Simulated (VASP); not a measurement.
The system is CaMg.

```
CELL_PARAMETERS angstrom
4.46000 0.00000 0.00000
-2.23000 3.86247 0.00000
0.00000 0.00000 7.13600
ATOMIC_POSITIONS crystal
Ca 0.00000 0.00000 0.00000
Ca 0.00000 0.00000 0.50000
Mg 0.33333 0.66667 0.25000
Mg 0.66667 0.33333 0.75000
```

```yaml
Program: VASP 6.6.1
Task: relaxation of cell and atoms
Functional: LDA
Potentials_or_basis: VASP PAW LDA potentials, release 64 (Ca_sv, Mg)
Cutoff: 600 eV
k_mesh: 5 × 5 × 3
Occupations: gaussian, width 0.1 eV
Spin: no spin polarisation
```

At the start: pressure 3.1 GPa; volume 30.73 Å³/atom.

Where does the relaxation end?

Over 17 steps the energy falls by 320.4 meV/atom and the volume is 29.88 Å³/atom (-2.8 %); space group P6_3/mmc (No. 194, to 0.1 Å) before and after.

Step by step:
| step | energy change (eV) | largest force (eV/Å) | pressure (GPa) | volume (Å³) |
| --- | --- | --- | --- | --- |
| 1 | 0.0000 | 0.0000 | 3.07 | 122.93 |
| 2 | -0.1851 | 0.0000 | 0.79 | 133.66 |
| 3 | -0.2161 | 0.0000 | -0.95 | 145.47 |
| 4 | -0.2222 | 0.0000 | -0.54 | 142.25 |
| 5 | -0.2540 | 0.0000 | -0.49 | 141.02 |
| 6 | -0.3449 | 0.0000 | -0.32 | 136.97 |
| 7 | -0.6821 | 0.0000 | 0.56 | 127.37 |
| 8 | -1.0762 | 0.0000 | 4.56 | 103.64 |
| 9 | -1.1381 | 0.0000 | 3.47 | 107.64 |
| 10 | -1.1209 | 0.0000 | 3.94 | 105.88 |
| 11 | -1.1341 | 0.0000 | 3.81 | 106.01 |
| 12 | -1.1494 | 0.0000 | 3.43 | 106.32 |
| 13 | -1.1656 | 0.0000 | 3.18 | 107.09 |
| 14 | -1.2075 | 0.0000 | 2.47 | 109.39 |
| 15 | -1.2620 | 0.0000 | 1.20 | 114.08 |
| 16 | -1.2691 | 0.0000 | -0.82 | 123.83 |
| 17 | -1.2815 | 0.0000 | -0.02 | 119.53 |

Final structure:
```cif
data_structure
_symmetry_space_group_name_H-M 'P 1'
_symmetry_Int_Tables_number 1
_cell_length_a 3.5628
_cell_length_b 3.5628
_cell_length_c 10.8735
_cell_angle_alpha 90.000
_cell_angle_beta 90.000
_cell_angle_gamma 120.000
_cell_volume 119.53
loop_
_atom_site_label
_atom_site_type_symbol
_atom_site_fract_x
_atom_site_fract_y
_atom_site_fract_z
_atom_site_occupancy
Ca1 Ca 0.00000 0.00000 0.00000 1
Ca2 Ca 0.00000 0.00000 0.50000 1
Mg1 Mg 0.33333 0.66667 0.25000 1
Mg2 Mg 0.66667 0.33333 0.75000 1
```

Caveat: a cell axis changed by over 15 % at a fixed basis, so the end point is rough.

Run time: the LDA cell relaxation behind this (4 atoms in its input) needed 6.4 min on one MPI rank of Intel Xeon 8481C. Launch command: `mpirun -np 1 vasp_std > vasp.out`. The host was shared with other jobs.
